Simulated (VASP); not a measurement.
# LaH3 (Fm-3m) in VASP: notebook

The runs below take LaH3 through single point, with PBEsol.

Everything below comes from runs of VASP 6.6.1. Logs are shortened: lines on timing, memory, paths and dates and some standing lists are left out, and cuts for length are marked.

## 1. The cell of the first run

Symmetry: Fm-3m, No. 225, cubic system. The conventional cell has a = 5.693 Å, b = 5.693 Å, c = 5.693 Å, α = 90.00°, β = 90.00°, γ = 90.00°. Within 3.3 Å of La (site symmetry m-3m) lie 14 H at 2.46 to 2.85 Å. H (site symmetry m-3m) has 8 H at 2.46 Å and 6 La at 2.85 Å within 3.3 Å. H (site symmetry -43m) has 4 La at 2.46 Å and 10 H at 2.46 to 2.85 Å within 3.3 Å.

## 2. Single point, PBEsol (11.53 Å³/atom)

File INCAR:

```
ALGO = Normal
EDIFF = 1E-6
ENCUT = 500
GGA = PS
GGA_COMPAT = F
ISIF = 2
ISMEAR = 0
LASPH = T
LCHARG = F
LMAXMIX = 6
LREAL = F
LWAVE = F
NBANDS = 15
NELM = 200
PREC = Accurate
SIGMA = 0.05
```

File KPOINTS:

```
k-points
0
Gamma
  10 10 10
```

File POSCAR:

```
LaH3
1.0
    0.0000000000      2.8462618674      2.8462618674
    2.8462618674      0.0000000000      2.8462618674
    2.8462618674      2.8462618674      0.0000000000
La H
1 3
Direct
    0.0000000000      0.0000000000      0.0000000000
    0.5000000000      0.5000000000      0.5000000000
    0.2500000000      0.2500000000      0.2500000000
    0.7500000000      0.7500000000      0.7500000000
```

Potentials or basis: VASP PAW PBE potentials, release 64 (La, H).

Run with:

```
cat potpaw_PBE.64/La/POTCAR potpaw_PBE.64/H/POTCAR > POTCAR
mpirun -np 1 vasp_std > vasp.out
```

OUTCAR:

```text
EDIFF = 1E-6
   ENCUT = 500
   GGA = PS
   ISIF = 2
   ISMEAR = 0
   LASPH = T
   LREAL = F
   NELM = 200
   PREC = Accurate

 ion  position               nearest neighbor table
   1  0.000  0.000  0.000-
   2  0.500  0.500  0.500-
   3  0.250  0.250  0.250-
   4  0.750  0.750  0.750-

  LATTYP: Found a face centered cubic cell.
 ALAT       =     5.6925237348

  Lattice vectors:

 A1 = (   0.0000000000,   2.8462618674,   2.8462618674)
 A2 = (   2.8462618674,   0.0000000000,   2.8462618674)
 A3 = (   2.8462618674,   2.8462618674,   0.0000000000)

Analysis of symmetry for initial positions (statically):
=====================================================================
 Subroutine PRICEL returns:
 Original cell was already a primitive cell.

 Routine SETGRP: Setting up the symmetry group for a
 face centered cubic supercell.

 Subroutine GETGRP returns: Found 48 space group operations
 (whereof 48 operations were pure point group operations)
 out of a pool of 48 trial point group operations.

The static configuration has the point symmetry O_h .

Analysis of symmetry for dynamics (positions and initial velocities):
=====================================================================
 Subroutine PRICEL returns:
 Original cell was already a primitive cell.

 Routine SETGRP: Setting up the symmetry group for a
 face centered cubic supercell.

 Subroutine GETGRP returns: Found 48 space group operations
 (whereof 48 operations were pure point group operations)
 out of a pool of 48 trial point group operations.

The dynamic configuration has the point symmetry O_h .

 Subroutine INISYM returns: Found 48 space group operations
 (whereof 48 operations are pure point group operations),
 and found     1 'primitive' translations

----------------------------------------------------------------------------------------

                                     Primitive cell

  volume of cell :      46.1163

  direct lattice vectors                    reciprocal lattice vectors
     0.000000000  2.846261867  2.846261867    -0.175669008  0.175669008  0.175669008
     2.846261867  0.000000000  2.846261867     0.175669008 -0.175669008  0.175669008
     2.846261867  2.846261867  0.000000000     0.175669008  0.175669008 -0.175669008

  length of vectors
     4.025222135  4.025222135  4.025222135     0.304267648  0.304267648  0.304267648

  position of ions in fractional coordinates (direct lattice)
     0.000000000  0.000000000  0.000000000
     0.500000000  0.500000000  0.500000000
     0.250000000  0.250000000  0.250000000
     0.750000000  0.750000000  0.750000000

  ion indices of the primitive-cell ions
   primitive index   ion index
                 1           1
                 2           2
                 3           3
                 4           4

----------------------------------------------------------------------------------------

 KPOINTS: k-points

Automatic generation of k-mesh.
 Grid dimensions read from file:
 generate k-points for:   10   10   10

 Generating k-lattice:

  Cartesian coordinates                     Fractional coordinates (reciprocal lattice)
    -0.017566901  0.017566901  0.017566901     0.100000000  0.000000000  0.000000000
     0.017566901 -0.017566901  0.017566901     0.000000000  0.100000000  0.000000000
     0.017566901  0.017566901 -0.017566901     0.000000000  0.000000000  0.100000000

  Length of vectors
     0.030426765  0.030426765  0.030426765

  Shift w.r.t. Gamma in fractional coordinates (k-lattice)
     0.000000000  0.000000000  0.000000000

 Subroutine IBZKPT returns following result:
 ===========================================

 Found     47 irreducible k-points:

 Following reciprocal coordinates:
            Coordinates               Weight
  0.000000  0.000000  0.000000      1.000000
  0.100000  0.000000  0.000000      8.000000
  0.200000  0.000000  0.000000      8.000000
  0.300000  0.000000  0.000000      8.000000
  0.400000  0.000000  0.000000      8.000000
  0.500000  0.000000  0.000000      4.000000
[... 16 lines left out ...]
  0.300000  0.300000  0.000000      6.000000
  0.400000  0.300000  0.000000     24.000000
 [... further k-points ...]
   k-points           NKPTS =     47   k-points in BZ     NKDIM =     47   number of bands    NBANDS=     15
   number of dos      NEDOS =    301   number of ions     NIONS =      4
   total plane-waves  NPLWV =  27000
   dimension x,y,z NGX =    30 NGY =   30 NGZ =   30
   dimension x,y,z NGXF=    60 NGYF=   60 NGZF=   60
   ions per type =               1   3
   NGX,Y,Z   is equivalent  to a cutoff of  12.39, 12.39, 12.39 a.u.
   NGXF,Y,Z  is equivalent  to a cutoff of  24.78, 24.78, 24.78 a.u.
 SYSTEM =  unknown system
   PREC   = accura    normal or accurate (medium, high low for compatibility)
   ISTART =      0    job   : 0-new  1-cont  2-samecut
   ICHARG =      2    charge: 1-file 2-atom 10-const
   ISPIN  =      1    spin polarized calculation?
   LNONCOLLINEAR =      F non collinear calculations
   LSORBIT =      F    spin-orbit coupling
   LASPH  =      T    aspherical Exc in radial PAW
   ENCUT  =  500.0 eV  36.75 Ry    6.06 a.u.   7.34  7.34  7.34*2*pi/ulx,y,z
   NELM   =    200;   NELMIN=  2; NELMDL= -5     # of ELM steps
   EDIFF  = 0.1E-05   stopping-criterion for ELM
   LREAL  =      F    real-space projection
   EDIFFG = 0.1E-04   stopping-criterion for IOM
   NSW    =      0    number of steps for IOM
   IBRION =     -1    ionic relax: 0-MD 1-quasi-New 2-CG
   NFREE  =      0    steps in history (QN), initial steepest desc. (CG)
   ISIF   =      2    stress and relaxation
   ISYM   =      2    0-nonsym 1-usesym 2-fastsym
   POTIM  = 0.5000    time-step for ionic-motion
   TEBEG  =    0.0;   TEEND  =   0.0 temperature during run
   PSTRESS=    0.0 pullay stress
   NELECT =      14.0000    total number of electrons
   NUPDOWN=      -1.0000    fix difference up-down
   EMIN   =  10.00;   EMAX   =-10.00  energy-range for DOS
   EFERMI =   0.00;   METHOD = LEGACY
   ISMEAR =     0;   SIGMA  =   0.05  broadening in eV -4-tet -1-fermi 0-gaus
   EFERMI_NEDOS =   21; number of points for ismear=-14 and -15
   IALGO  =     38    algorithm
   IMIX   =      4    mixing-type and parameters
     AMIX     =   0.40;   BMIX     =  1.00
     AMIX_MAG =   1.60;   BMIX_MAG =  1.00
  volume/ion in A,a.u.               =      11.53        77.80
  Fermi-wavevector in a.u.,A,eV,Ry     =   1.100270  2.079209 16.471136  1.210594
  Thomas-Fermi vector in A             =   2.236678
   LORBIT       =      0    0 simple, 1 ext, 2 COOP (PROOUT), +10 PAW based schemes
   GGA     = PS    functional components
   LHFCALC =     F    Hartree Fock is set to
   AEXX    =    0.0000 exact exchange contribution
   IVDW    =     0    specifies the selected vdW correction
   LEPSILON=     F    determine dielectric tensor
   LRPA    =     F    only Hartree local field effects (RPA)
 non-spin polarized calculation
 Gauss-broadening in eV      SIGMA  =   0.05
  energy-cutoff  :      500.00
  volume of cell :       46.12
 maximum number of plane-waves:      1211
 NGX is ok and might be reduce to    30

 number of electron      14.0000000 magnetization

 Free energy of the ion-electron system (eV)
  ---------------------------------------------------
  ext. energy  EPLUGINS =         0.00000000
  ---------------------------------------------------
  free energy    TOTEN  =       -17.59633822 eV

  energy without entropy =      -17.59621897  energy(sigma->0) =      -17.59627859

 E-fermi :   7.1518     XC(G=0):  -9.9302

 val. band max:        6.9422347117   @ k =   0.1000   0.0000   0.0000
 cond. band min:       7.1928532599   @ k =   0.5000   0.0000   0.0000
 fundamental gap:      0.2506185481
 Fermi energy:         7.1517885259

 k-point     1 :       0.0000    0.0000    0.0000
  band No.  band energies     occupation
      1     -26.4315      2.00000
      2      -9.7291      2.00000
      3      -9.7291      2.00000
      4      -9.7291      2.00000
      5      -0.7806      2.00000
      6       4.2512      2.00000
      7       7.3263      0.00000
      8       7.3263      0.00000
      9       7.3263      0.00000
     10       7.4950      0.00000
     11       8.2081      0.00000
     12       8.2081      0.00000
     13       8.2081      0.00000
     14       8.7300      0.00000
     15       8.7300      0.00000

 k-point     2 :       0.1000    0.0000    0.0000
  band No.  band energies     occupation
      1     -26.4225      2.00000
      2      -9.8320      2.00000
      3      -9.7393      2.00000
      4      -9.7393      2.00000
      5      -0.5558      2.00000
      6       3.9106      2.00000
      7       6.9422      2.00000
      8       7.3953      0.00000
      9       7.3953      0.00000
     10       7.7639      0.00000
     11       8.1911      0.00000
     12       8.1911      0.00000
     13       8.5645      0.00000
     14       8.7301      0.00000
     15       8.7301      0.00000

 k-point     3 :       0.2000    0.0000    0.0000
  band No.  band energies     occupation
      1     -26.3986      2.00000
      2     -10.0868      2.00000
      3      -9.7658      2.00000
      4      -9.7658      2.00000
      5       0.0280      2.00000
      6       3.3278      2.00000
      7       6.1519      2.00000
      8       7.4892      0.00000
      9       7.4892      0.00000
     10       8.1695      0.00000
     11       8.1695      0.00000
     12       8.3314      0.00000
     13       8.7096      0.00000
     14       8.7096      0.00000
     15       8.7346      0.00000
[... 343 lines left out ...]
 k-point    23 :       0.3000    0.3000    0.0000
  band No.  band energies     occupation
      1     -26.3484      2.00000
      2     -10.3633      2.00000
      3      -9.9213      2.00000
      4      -9.9213      2.00000
      5       1.2209      2.00000
      6       2.3046      2.00000
      7       4.3445      2.00000
      8       8.0510      0.00000
      9       8.0510      0.00000
     10       8.4432      0.00000
     11       8.4706      0.00000
     12       8.4706      0.00000
     13       8.4732      0.00000
     14       8.8095      0.00000
     15       9.5720      0.00000

 k-point    24 :       0.4000    0.3000    0.0000
  band No.  band energies     occupation
      1     -26.3293      2.00000
      2     -10.4755      2.00000
      3      -9.9887      2.00000
      4      -9.9531      2.00000
      5       1.6639      2.00000
      6       2.1233      2.00000
      7       3.9132      2.00000
      8       8.1086      0.00000
      9       8.1303      0.00000
     10       8.3892      0.00000
     11       8.4813      0.00000
     12       8.5292      0.00000
     13       8.5447      0.00000
     14       8.7681      0.00000
     15       9.7225      0.00000

 [... further k-points ...]

------------------------ aborting loop because EDIFF is reached ----------------------------------------

  FORCE on cell =-STRESS in cart. coord.  units (eV):
  Direction    XX          YY          ZZ          XY          YZ          ZX
  --------------------------------------------------------------------------------------
  -------------------------------------------------------------------------------------
  Total       -2.1266893     -2.1266893     -2.1266893      0.0000000      0.0000000      0.0000000
  in kB      -73.8856464    -73.8856464    -73.8856464      0.0000000      0.0000000      0.0000000
  external PRESSURE =     -73.8856464 kB  Pullay stress =       0.0000000 kB

 VOLUME and BASIS-vectors are now :
 -----------------------------------------------------------------------------
  energy-cutoff  :      500.00
  volume of cell :       46.12
      direct lattice vectors                 reciprocal lattice vectors
     0.000000000  2.846261867  2.846261867    -0.175669008  0.175669008  0.175669008
     2.846261867  0.000000000  2.846261867     0.175669008 -0.175669008  0.175669008
     2.846261867  2.846261867  0.000000000     0.175669008  0.175669008 -0.175669008

 POSITION                                       TOTAL-FORCE (eV/Angst)
 -----------------------------------------------------------------------------------
      0.00000      0.00000      0.00000        -0.000000     -0.000000      0.000000
      2.84626      2.84626      2.84626        -0.000000     -0.000000      0.000000
      1.42313      1.42313      1.42313         0.000000      0.000000      0.000000
      4.26939      4.26939      4.26939        -0.000000     -0.000000     -0.000000
 -----------------------------------------------------------------------------------
    total drift:                                0.000000     -0.000000     -0.000000

  FREE ENERGIE OF THE ION-ELECTRON SYSTEM (eV)
  ---------------------------------------------------
  free  energy   TOTEN  =       -17.5963382189 eV

  energy  without entropy=      -17.5962189672  energy(sigma->0) =      -17.59627859
```

Run time: 34 s. Hardware: 1 thread of Intel Xeon 8481C, shared host; peak memory 0.2 GiB.

What came out:

| Property | Result |
| --- | --- |
| Free energy | -17.5963 eV |
| Pressure | -7.4 GPa |
| Band gap on the k mesh | zero (bands 7 and 8 overlap by 0.13 eV) |

Caveat: the cell stands under tension; the PAW data sets were made with another functional, which shifts forces and pressure a little; spin-orbit coupling is left out, which moves the levels of the heavy elements.

## 3. Single point, PBEsol (10.42 Å³/atom)

This run uses another cell than the first one, of 10.42 Å³/atom.

File INCAR:

```
PREC = Accurate
ENCUT = 500
EDIFF = 1E-6
ISMEAR = 0
SIGMA = 0.05
LREAL = F
LASPH = T
NELM = 200
ALGO = Normal
ISIF = 2
LWAVE = F
LCHARG = T
GGA = PS
LELF = T
LVHAR = T
NBANDS = 15
GGA_COMPAT = F
LMAXMIX = 6
```

File KPOINTS:

```
Automatic mesh
0
Gamma
  10 10 10
```

File POSCAR:

```
LaH3
1.0
    0.0000000000      2.7521317384      2.7521317384
    2.7521317384      0.0000000000      2.7521317384
    2.7521317384      2.7521317384      0.0000000000
La H
1 3
Direct
    0.0000000000      0.0000000000      0.0000000000
    0.5000000000      0.5000000000      0.5000000000
    0.2500000000      0.2500000000      0.2500000000
    0.7500000000      0.7500000000      0.7500000000
```

Potentials or basis: VASP PAW PBE potentials, release 64 (La, H).

Run with:

```
cat potpaw_PBE.64/La/POTCAR potpaw_PBE.64/H/POTCAR > POTCAR
mpirun -np 1 vasp_std > vasp.out
```

OUTCAR:

```text
PREC = Accurate
   ENCUT = 500
   EDIFF = 1E-6
   ISMEAR = 0
   LREAL = F
   LASPH = T
   NELM = 200
   ISIF = 2
   GGA = PS

 ion  position               nearest neighbor table
   1  0.000  0.000  0.000-
   2  0.500  0.500  0.500-
   3  0.250  0.250  0.250-
   4  0.750  0.750  0.750-

  LATTYP: Found a face centered cubic cell.
[... 628 lines left out ...]

  FORCE on cell =-STRESS in cart. coord.  units (eV):
  Direction    XX          YY          ZZ          XY          YZ          ZX
  --------------------------------------------------------------------------------------
  -------------------------------------------------------------------------------------
  Total       -0.0971558     -0.0971558     -0.0971558     -0.0000000     -0.0000000     -0.0000000
  in kB       -3.7337179     -3.7337179     -3.7337179     -0.0000000     -0.0000000     -0.0000000
  external PRESSURE =      -3.7337179 kB  Pullay stress =       0.0000000 kB

 VOLUME and BASIS-vectors are now :
 -----------------------------------------------------------------------------
  energy-cutoff  :      500.00
  volume of cell :       41.69
      direct lattice vectors                 reciprocal lattice vectors
     0.000000000  2.752131738  2.752131738    -0.181677350  0.181677350  0.181677350
     2.752131738  0.000000000  2.752131738     0.181677350 -0.181677350  0.181677350
     2.752131738  2.752131738  0.000000000     0.181677350  0.181677350 -0.181677350

 POSITION                                       TOTAL-FORCE (eV/Angst)
 -----------------------------------------------------------------------------------
      0.00000      0.00000      0.00000         0.000000      0.000000      0.000000
      2.75213      2.75213      2.75213         0.000000      0.000000      0.000000
      1.37607      1.37607      1.37607         0.000000      0.000000      0.000000
      4.12820      4.12820      4.12820        -0.000000     -0.000000     -0.000000
 -----------------------------------------------------------------------------------
    total drift:                               -0.000000     -0.000000      0.000000

  FREE ENERGIE OF THE ION-ELECTRON SYSTEM (eV)
  ---------------------------------------------------
  free  energy   TOTEN  =       -17.7070993852 eV

  energy  without entropy=      -17.7069769533  energy(sigma->0) =      -17.70703817
```

Run time: 29 s. Hardware: 1 thread of Intel Xeon 8481C, shared host; peak memory 0.19 GiB.

What came out:

```yaml
Free_energy: -17.7071 eV
Pressure: -0.4 GPa
Band_gap_on_the_k_mesh: zero (bands 7 and 8 overlap by 0.17 eV)
```

Levels at points of the mesh, in eV from the Fermi level:
```tsv
k point	band 4	band 5	band 6	band 7	band 8	band 9	band 10	band 11
(0.00, 0.00, 0.00)	-16.49	-8.21	-3.05	0.21	0.21	0.21	0.54	1.35
(0.50, 0.00, 0.00)	-16.64	-6.21	-4.00	-2.20	0.04	0.04	1.45	1.45
(0.50, 0.50, 0.00)	-16.90	-5.80	-5.65	-3.01	1.43	1.43	1.57	1.82
```

Caveat: the PAW data sets were made with another functional, which shifts forces and pressure a little; spin-orbit coupling is left out, which moves the levels of the heavy elements.

The gap in the log of VASP goes by the Fermi energy; the results here count the filled bands.